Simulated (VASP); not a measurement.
System: Fe, a slab with vacuum.

```
Fe
1.0
     4.16996    0.00000    0.00000
     0.00000    3.80341    0.00000
     0.00000    0.00000   17.20380
Fe
4
Cartesian
  -0.0019 2.8526 7.9900
  2.0869 0.9509 7.9900
  2.0831 2.8526 9.2138
  4.1718 0.9509 9.2138
```

Base run:

- Program: VASP 6.6.1
- Functional: LDA
- Potentials or basis: VASP PAW LDA potentials, release 64 (Fe)
- Cutoff: 520 eV
- k mesh: 8 × 9 × 1
- Occupations: fermi-dirac, width 0.05 eV
- Spin: collinear spin, ferromagnetic start
- Starting moments: [2.5, 2.5, 2.5, 2.5] μB

Its results: net moment 10.70 μB per cell; site moments Fe +2.54 μB; largest force 0.203 eV/Å.

The run is repeated on the same cell with these changes: functional from LDA to r2SCAN; potentials or basis from VASP PAW LDA potentials, release 64 (Fe) to VASP PAW PBE potentials, release 64 (Fe). What comes out?

Net moment 12.00 μB per cell; site moments Fe +2.91 μB; largest force 1.126 eV/Å.

Caveats: the PAW data sets were made with another functional, which shifts forces and pressure a little (at least some runs).

Wall times with 4 atoms in the input: LDA single point, 4.6 min on one MPI rank of AMD EPYC 9R45 (Zen 5); r2SCAN single point, 21 min on one MPI rank of AMD EPYC 9R14 (Zen 4). Launch command: `mpirun -np 1 vasp_std > vasp.out`. Each time covers all that its run computed. The hosts were shared, so the times are rough.
